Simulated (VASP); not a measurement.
**KTaO3: single point with PBEsol**

The system is KTaO3.

```
K Ta O
1.0
     3.99013    0.00000    0.00000
     0.00000    3.99013    0.00000
     0.00000    0.00000    3.99013
K Ta O
1 1 3
Direct
  0.50000 0.50000 0.50000
  0.00000 0.00000 0.00000
  0.50000 0.00000 0.00000
  0.00000 0.50000 0.00000
  0.00000 0.00000 0.50000
```

- Program: VASP 6.6.1
- Task: single point
- Functional: PBEsol
- Potentials or basis: VASP PAW PBE potentials, release 64 (K_sv, Ta_pv, O)
- Cutoff: 600 eV
- k mesh: 3 × 3 × 3
- Occupations: gaussian, width 0.01 eV
- Spin: no spin polarisation
- Dipole correction: no
- Further INCAR settings: ALGO = Normal; EDIFF = 1e-06; NBANDS = 27

| Property | Result |
| --- | --- |
| Pressure | 0.1 GPa |
| Band gap on the k mesh | 2.30 eV (least direct gap 2.63 eV) |

Levels at points of the mesh, in eV from the valence-band top:
```csv
k point,band 15,band 16,band 17,band 18,band 19,band 20,band 21,band 22,band 23,band 24
"(0.00, 0.00, 0.00)",-0.78,-0.78,-0.33,-0.33,-0.33,2.30,2.30,2.30,6.71,6.95
```

Run time: 16 s on 1 thread of Intel Xeon 8259CL (shared host), peak memory 0.18 GiB.

Caveat: the k points lie up to 0.52 Å⁻¹ apart; the PAW data sets were made with another functional, which shifts forces and pressure a little; spin-orbit coupling is left out, which moves the levels of the heavy elements; an odd mesh through Γ misses points on the zone boundary, where band edges can lie.
